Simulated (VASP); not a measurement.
Wanted: the native input for a VASP 6.6.1 run.

```
Task                   : single point
Functional             : LDA
Potentials or basis    : VASP PAW LDA potentials, release 64 (In_d, P)
Cutoff                 : 500 eV
k mesh                 : 10 × 10 × 10
Occupations            : gaussian, width 0.01 eV
Spin                   : no spin polarisation
Dipole correction      : no
Further INCAR settings : ALGO = Normal; EDIFF = 1e-06; NBANDS = 16
```

The structure of InP lies in POSCAR:

```
InP
1.0
    0.0000000000      2.9136050296      2.9136050296
    2.9136050296      0.0000000000      2.9136050296
    2.9136050296      2.9136050296      0.0000000000
In P
1 1
Direct
    0.0000000000      0.0000000000      0.0000000000
    0.2500000000      0.2500000000      0.2500000000
```

These files were run (other wordings do the same):

INCAR

```
PREC = Accurate
ENCUT = 500
EDIFF = 1E-6
ISMEAR = 0
SIGMA = 0.01
LREAL = F
LASPH = T
NELM = 120
ALGO = Normal
ISIF = 2
LWAVE = F
LCHARG = F
GGA = CA
NBANDS = 16
GGA_COMPAT = F
```

KPOINTS

```
Automatic mesh
0
Gamma
  10 10 10
```

Potentials or basis: VASP PAW LDA potentials, release 64 (In_d, P).

The run is started by

```console
$ cat potpaw_LDA.64/In_d/POTCAR potpaw_LDA.64/P/POTCAR > POTCAR
$ mpirun -np 1 vasp_std > vasp.out
```

Results of the run:

The pressure is 0.0 GPa. The band gap on the k mesh is 0.61 eV.

Caveat: semilocal functionals underestimate gaps, and a narrow one can read as zero; spin-orbit coupling is left out, which moves the levels of the heavy elements.

Wall time 47 s on 1 thread of Intel Xeon 8481C (shared host), peak memory 0.17 GiB.
